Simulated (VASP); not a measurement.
# Ag (Pm-3m) in VASP: further runs

Aim: see how the results for Ag move with the level of theory and the settings. Levels: PBE, PBEsol, PBE+D3(BJ). Tasks: single point.

Program: VASP 6.6.1. These are calculated values, not measurements. Logs are shortened: lines on timing, memory, paths and dates and some standing lists are left out, and cuts for length are marked.

## Step 1: The cell of the first run

The structure is cubic, space group Pm-3m (No. 221). Conventional cell: a = 2.751 Å, b = 2.751 Å, c = 2.751 Å, α = 90.00°, β = 90.00°, γ = 90.00°. Within 3.6 Å of Ag (site symmetry m-3m) lie 6 Ag at 2.75 Å.

This isn't the form of Ag at room conditions, which is fcc.

## Step 2: Single point, PBE

Input file INCAR:

```
ALGO = Normal ; EDIFF = 1E-7
ENCUT = 520 ; GGA = PE
ISIF = 2 ; ISMEAR = -1
LASPH = T ; LCHARG = F
LREAL = F ; LWAVE = F
NBANDS = 12 ; NELM = 100
PREC = Accurate ; SIGMA = 0.05
```

Input file KPOINTS:

```
k-points
0
Gamma
  12 12 12
```

Input file POSCAR:

```
Ag
1.0
    2.7514544691      0.0000000000      0.0000000000
    0.0000000000      2.7514544691      0.0000000000
    0.0000000000      0.0000000000      2.7514544691
Ag
1
Direct
    0.0000000000      0.0000000000      0.0000000000
```

Potentials or basis: VASP PAW PBE potentials, release 64 (Ag).

Command:

```console
$ cat potpaw_PBE.64/Ag/POTCAR > POTCAR
$ mpirun -np 1 vasp_std > vasp.out
```

OUTCAR:

```text
EDIFF = 1E-7
   ENCUT = 520
   GGA = PE
   ISIF = 2
   ISMEAR = -1
   LASPH = T
   LREAL = F
   NELM = 100
   PREC = Accurate

 ion  position               nearest neighbor table
   1  0.000  0.000  0.000-

  LATTYP: Found a simple cubic cell.
 ALAT       =     2.7514544691

  Lattice vectors:

 A1 = (   2.7514544691,   0.0000000000,   0.0000000000)
 A2 = (   0.0000000000,   2.7514544691,   0.0000000000)
 A3 = (   0.0000000000,   0.0000000000,   2.7514544691)

Analysis of symmetry for initial positions (statically):
=====================================================================
 Subroutine PRICEL returns:
 Original cell was already a primitive cell.

 Routine SETGRP: Setting up the symmetry group for a
 simple cubic supercell.

 Subroutine GETGRP returns: Found 48 space group operations
 (whereof 48 operations were pure point group operations)
 out of a pool of 48 trial point group operations.

The static configuration has the point symmetry O_h .

Analysis of symmetry for dynamics (positions and initial velocities):
=====================================================================
 Subroutine PRICEL returns:
 Original cell was already a primitive cell.

 Routine SETGRP: Setting up the symmetry group for a
 simple cubic supercell.

 Subroutine GETGRP returns: Found 48 space group operations
 (whereof 48 operations were pure point group operations)
 out of a pool of 48 trial point group operations.

The dynamic configuration has the point symmetry O_h .

 Subroutine INISYM returns: Found 48 space group operations
 (whereof 48 operations are pure point group operations),
 and found     1 'primitive' translations

----------------------------------------------------------------------------------------

                                     Primitive cell

  volume of cell :      20.8299

  direct lattice vectors                    reciprocal lattice vectors
     2.751454469  0.000000000  0.000000000     0.363444139  0.000000000  0.000000000
     0.000000000  2.751454469  0.000000000     0.000000000  0.363444139  0.000000000
     0.000000000  0.000000000  2.751454469     0.000000000  0.000000000  0.363444139

  length of vectors
     2.751454469  2.751454469  2.751454469     0.363444139  0.363444139  0.363444139

  position of ions in fractional coordinates (direct lattice)
     0.000000000  0.000000000  0.000000000

  ion indices of the primitive-cell ions
   primitive index   ion index
                 1           1

----------------------------------------------------------------------------------------

 KPOINTS: k-points

Automatic generation of k-mesh.
 Grid dimensions read from file:
 generate k-points for:   12   12   12

 Generating k-lattice:

  Cartesian coordinates                     Fractional coordinates (reciprocal lattice)
     0.030287012  0.000000000  0.000000000     0.083333333  0.000000000  0.000000000
     0.000000000  0.030287012  0.000000000     0.000000000  0.083333333  0.000000000
     0.000000000  0.000000000  0.030287012     0.000000000  0.000000000  0.083333333

  Length of vectors
     0.030287012  0.030287012  0.030287012

  Shift w.r.t. Gamma in fractional coordinates (k-lattice)
     0.000000000  0.000000000  0.000000000

 Subroutine IBZKPT returns following result:
 ===========================================

 Found     84 irreducible k-points:

 Following reciprocal coordinates:
            Coordinates               Weight
  0.000000  0.000000  0.000000      1.000000
  0.083333  0.000000  0.000000      6.000000
  0.166667  0.000000  0.000000      6.000000
  0.250000  0.000000  0.000000      6.000000
  0.333333  0.000000  0.000000      6.000000
  0.416667  0.000000  0.000000      6.000000
[... 16 lines left out ...]
  0.333333  0.333333  0.000000     12.000000
  0.416667  0.333333  0.000000     24.000000
 [... further k-points ...]
   k-points           NKPTS =     84   k-points in BZ     NKDIM =     84   number of bands    NBANDS=     12
   number of dos      NEDOS =    301   number of ions     NIONS =      1
   total plane-waves  NPLWV =   8000
   dimension x,y,z NGX =    20 NGY =   20 NGZ =   20
   dimension x,y,z NGXF=    40 NGYF=   40 NGZF=   40
   ions per type =               1
   NGX,Y,Z   is equivalent  to a cutoff of  12.08, 12.08, 12.08 a.u.
   NGXF,Y,Z  is equivalent  to a cutoff of  24.17, 24.17, 24.17 a.u.
 SYSTEM =  unknown system
   PREC   = accura    normal or accurate (medium, high low for compatibility)
   ISTART =      0    job   : 0-new  1-cont  2-samecut
   ICHARG =      2    charge: 1-file 2-atom 10-const
   ISPIN  =      1    spin polarized calculation?
   LNONCOLLINEAR =      F non collinear calculations
   LSORBIT =      F    spin-orbit coupling
   LASPH  =      T    aspherical Exc in radial PAW
   ENCUT  =  520.0 eV  38.22 Ry    6.18 a.u.   5.12  5.12  5.12*2*pi/ulx,y,z
   NELM   =    100;   NELMIN=  2; NELMDL= -5     # of ELM steps
   EDIFF  = 0.1E-06   stopping-criterion for ELM
   LREAL  =      F    real-space projection
   EDIFFG = 0.1E-05   stopping-criterion for IOM
   NSW    =      0    number of steps for IOM
   IBRION =     -1    ionic relax: 0-MD 1-quasi-New 2-CG
   NFREE  =      0    steps in history (QN), initial steepest desc. (CG)
   ISIF   =      2    stress and relaxation
   ISYM   =      2    0-nonsym 1-usesym 2-fastsym
   POTIM  = 0.5000    time-step for ionic-motion
   TEBEG  =    0.0;   TEEND  =   0.0 temperature during run
   PSTRESS=    0.0 pullay stress
   NELECT =      11.0000    total number of electrons
   NUPDOWN=      -1.0000    fix difference up-down
   EMIN   =  10.00;   EMAX   =-10.00  energy-range for DOS
   EFERMI =   0.00;   METHOD = LEGACY
   ISMEAR =    -1;   SIGMA  =   0.05  broadening in eV -4-tet -1-fermi 0-gaus
   EFERMI_NEDOS =   21; number of points for ismear=-14 and -15
   IALGO  =     38    algorithm
   IMIX   =      4    mixing-type and parameters
     AMIX     =   0.40;   BMIX     =  1.00
     AMIX_MAG =   1.60;   BMIX_MAG =  1.00
  volume/ion in A,a.u.               =      20.83       140.57
  Fermi-wavevector in a.u.,A,eV,Ry     =   1.323255  2.500589 23.823837  1.751003
  Thomas-Fermi vector in A             =   2.452876
   LORBIT       =      0    0 simple, 1 ext, 2 COOP (PROOUT), +10 PAW based schemes
   GGA     = PE    functional components
   LHFCALC =     F    Hartree Fock is set to
   AEXX    =    0.0000 exact exchange contribution
   IVDW    =     0    specifies the selected vdW correction
   LEPSILON=     F    determine dielectric tensor
   LRPA    =     F    only Hartree local field effects (RPA)
 non-spin polarized calculation
  energy-cutoff  :      520.00
  volume of cell :       20.83
 maximum number of plane-waves:       587
   NGX = 11   NGY = 11   NGZ = 11

 number of electron      11.0000012 magnetization

 Free energy of the ion-electron system (eV)
  ---------------------------------------------------
  ext. energy  EPLUGINS =         0.00000000
  ---------------------------------------------------
  free energy    TOTEN  =        -2.38631500 eV

  energy without entropy =       -2.38306086  energy(sigma->0) =       -2.38468793

 E-fermi :   5.8875     XC(G=0): -10.9636

 val. band max:        5.8109000663   @ k =   0.4167   0.2500   0.0000
 cond. band min:       5.9555392742   @ k =   0.3333   0.3333   0.1667
 fundamental gap:      0.1446392079
 Fermi energy:         5.8874543702

 k-point     1 :       0.0000    0.0000    0.0000
  band No.  band energies     occupation
      1      -0.4503      2.00000
      2       0.2089      2.00000
      3       0.2089      2.00000
      4       3.0960      2.00000
      5       3.0960      2.00000
      6       3.0960      2.00000
      7      19.7904      0.00000
      8      19.7904      0.00000
      9      19.7904      0.00000
     10      24.8377      0.00000
     11      24.8377      0.00000
     12      25.2453      0.00000

 k-point     2 :       0.0833    0.0000    0.0000
  band No.  band energies     occupation
      1      -0.3021      2.00000
      2       0.2278      2.00000
      3       0.3141      2.00000
      4       3.0273      2.00000
      5       3.0273      2.00000
      6       3.1017      2.00000
      7      18.3582      0.00000
      8      20.0215      0.00000
      9      20.0215      0.00000
     10      24.7071      0.00000
     11      25.0535      0.00000
     12      26.6736      0.00000

 k-point     3 :       0.1667    0.0000    0.0000
  band No.  band energies     occupation
      1       0.0226      2.00000
      2       0.2797      2.00000
      3       0.7292      2.00000
      4       2.8446      2.00000
      5       2.8446      2.00000
      6       3.1172      2.00000
      7      15.8694      0.00000
      8      20.6849      0.00000
      9      20.6849      0.00000
     10      24.3462      0.00000
     11      25.0732      0.00000
     12      29.7433      0.00000
[... 286 lines left out ...]
 k-point    23 :       0.3333    0.3333    0.0000
  band No.  band energies     occupation
      1       0.7602      2.00000
      2       0.8794      2.00000
      3       2.4680      2.00000
      4       2.4816      2.00000
      5       2.5139      2.00000
      6       5.2504      1.99999
      7      12.0124      0.00000
      8      14.7495      0.00000
      9      20.3928      0.00000
     10      25.5353      0.00000
     11      26.1843      0.00000
     12      28.7241      0.00000

 k-point    24 :       0.4167    0.3333    0.0000
  band No.  band energies     occupation
      1       0.6600      2.00000
      2       0.8417      2.00000
      3       2.3393      2.00000
      4       2.5195      2.00000
      5       2.8419      2.00000
      6       6.6870      0.00000
      7      10.4157      0.00000
      8      15.2914      0.00000
      9      18.5085      0.00000
     10      25.7929      0.00000
     11      27.5452      0.00000
     12      28.2455      0.00000

 [... further k-points ...]

------------------------ aborting loop because EDIFF is reached ----------------------------------------

  FORCE on cell =-STRESS in cart. coord.  units (eV):
  Direction    XX          YY          ZZ          XY          YZ          ZX
  --------------------------------------------------------------------------------------
  -------------------------------------------------------------------------------------
  Total       -0.0140401     -0.0140401     -0.0140401     -0.0000000     -0.0000000      0.0000000
  in kB       -1.0799240     -1.0799240     -1.0799240     -0.0000000     -0.0000000      0.0000000
  external PRESSURE =      -1.0799240 kB  Pullay stress =       0.0000000 kB

 VOLUME and BASIS-vectors are now :
 -----------------------------------------------------------------------------
  energy-cutoff  :      520.00
  volume of cell :       20.83
      direct lattice vectors                 reciprocal lattice vectors
     2.751454469  0.000000000  0.000000000     0.363444139  0.000000000  0.000000000
     0.000000000  2.751454469  0.000000000     0.000000000  0.363444139  0.000000000
     0.000000000  0.000000000  2.751454469     0.000000000  0.000000000  0.363444139

 POSITION                                       TOTAL-FORCE (eV/Angst)
 -----------------------------------------------------------------------------------
      0.00000      0.00000      0.00000         0.000000      0.000000      0.000000
 -----------------------------------------------------------------------------------
    total drift:                                0.000000      0.000000      0.000000

  FREE ENERGIE OF THE ION-ELECTRON SYSTEM (eV)
  ---------------------------------------------------
  free  energy   TOTEN  =        -2.3863149977 eV

  energy  without entropy=       -2.3830608646  energy(sigma->0) =       -2.38468793
```

It took 12 s on 1 thread of Intel Xeon Platinum 8375C at 2.90GHz (Ice Lake), shared host; peak memory 0.13 GiB.

What came out:

| Item | Value |
| --- | --- |
| Free energy | -2.3863 eV |
| Pressure | -0.1 GPa |
| Band gap on the k mesh | zero (an odd number of electrons rules out a gap without spin polarisation) |

Levels at points of the mesh, in eV from the Fermi level:
```tsv
k point	band 3	band 4	band 5	band 6	band 7	band 8
(0.00, 0.00, 0.00)	-5.68	-2.79	-2.79	-2.79	13.90	13.90
(0.50, 0.00, 0.00)	-3.73	-3.73	-2.71	-0.47	1.63	16.98
(0.50, 0.50, 0.00)	-3.56	-3.56	-2.04	3.85	3.85	7.32
(0.50, 0.50, 0.50)	-5.14	-1.99	-1.99	8.42	8.42	8.42
```

## Step 3: Single point, PBEsol

Input file INCAR:

```
  ALGO = Normal
  EDIFF = 1E-6
  ENCUT = 520
  GGA = PS
  ISIF = 2
  ISMEAR = -1
  LASPH = True
  LCHARG = True
  LELF = True
  LREAL = False
  LVHAR = True
  LWAVE = False
  NBANDS = 12
  NELM = 100
  PREC = Accurate
  SIGMA = 0.05
```

KPOINTS is that of step 2.

POSCAR is that of step 2.

Potentials or basis: VASP PAW PBE potentials, release 64 (Ag).

Command:

```console
$ cat potpaw_PBE.64/Ag/POTCAR > POTCAR
$ mpirun -np 1 vasp_std > vasp.out
```

OUTCAR:

```text
EDIFF = 1E-6
   ENCUT = 520
   GGA = PS
   ISIF = 2
   ISMEAR = -1
   LASPH = True
   LREAL = False
   NELM = 100
   PREC = Accurate

 ion  position               nearest neighbor table
   1  0.000  0.000  0.000-

  LATTYP: Found a simple cubic cell.
 ALAT       =     2.7514544691

  Lattice vectors:

 A1 = (   2.7514544691,   0.0000000000,   0.0000000000)
 A2 = (   0.0000000000,   2.7514544691,   0.0000000000)
 A3 = (   0.0000000000,   0.0000000000,   2.7514544691)

Analysis of symmetry for initial positions (statically):
[... 536 lines left out ...]

 [... further k-points ...]

------------------------ aborting loop because EDIFF is reached ----------------------------------------

  FORCE on cell =-STRESS in cart. coord.  units (eV):
  Direction    XX          YY          ZZ          XY          YZ          ZX
  --------------------------------------------------------------------------------------
  -------------------------------------------------------------------------------------
  Total       -0.6907276     -0.6907276     -0.6907276      0.0000000      0.0000000     -0.0000000
  in kB      -53.1288509    -53.1288509    -53.1288509      0.0000000      0.0000000     -0.0000000
  external PRESSURE =     -53.1288509 kB  Pullay stress =       0.0000000 kB

 VOLUME and BASIS-vectors are now :
 -----------------------------------------------------------------------------
  energy-cutoff  :      520.00
  volume of cell :       20.83
      direct lattice vectors                 reciprocal lattice vectors
     2.751454469  0.000000000  0.000000000     0.363444139  0.000000000  0.000000000
     0.000000000  2.751454469  0.000000000     0.000000000  0.363444139  0.000000000
     0.000000000  0.000000000  2.751454469     0.000000000  0.000000000  0.363444139

 POSITION                                       TOTAL-FORCE (eV/Angst)
 -----------------------------------------------------------------------------------
      0.00000      0.00000      0.00000         0.000000      0.000000      0.000000
 -----------------------------------------------------------------------------------
    total drift:                                0.000000      0.000000      0.000000

  FREE ENERGIE OF THE ION-ELECTRON SYSTEM (eV)
  ---------------------------------------------------
  free  energy   TOTEN  =        -2.8827966408 eV

  energy  without entropy=       -2.8794918920  energy(sigma->0) =       -2.88114427
```

stdout:

```text
POSCAR found type information on POSCAR Ag
 POSCAR found :  1 types and       1 ions
 scaLAPACK will be used
 -----------------------------------------------------------------------------
|                                                                             |
|                                                                             |
|     You enforced a specific xc type in the INCAR file but a different       |
|     I HOPE YOU KNOW WHAT YOU ARE DOING!                                     |
|                                                                             |
 -----------------------------------------------------------------------------

 LDA part: xc-table for (Slater+PW92), standard interpolation
 POSCAR, INCAR and KPOINTS ok, starting setup
 FFT: planning ... GRIDC
 FFT: planning ... GRID_SOFT
 FFT: planning ... GRID
 WAVECAR not read
 entering main loop
```

Wall time 11 s (1 thread of Intel Xeon Platinum 8375C at 2.90GHz (Ice Lake), shared host); peak memory 0.13 GiB.

What came out:

- Free energy: -2.8828 eV
- Pressure: -5.3 GPa
- Band gap on the k mesh: zero (an odd number of electrons rules out a gap without spin polarisation)

Caveat: the cell stands under tension; the PAW data sets were made with another functional, which shifts forces and pressure a little.

(Continued in part 2 of 2.)
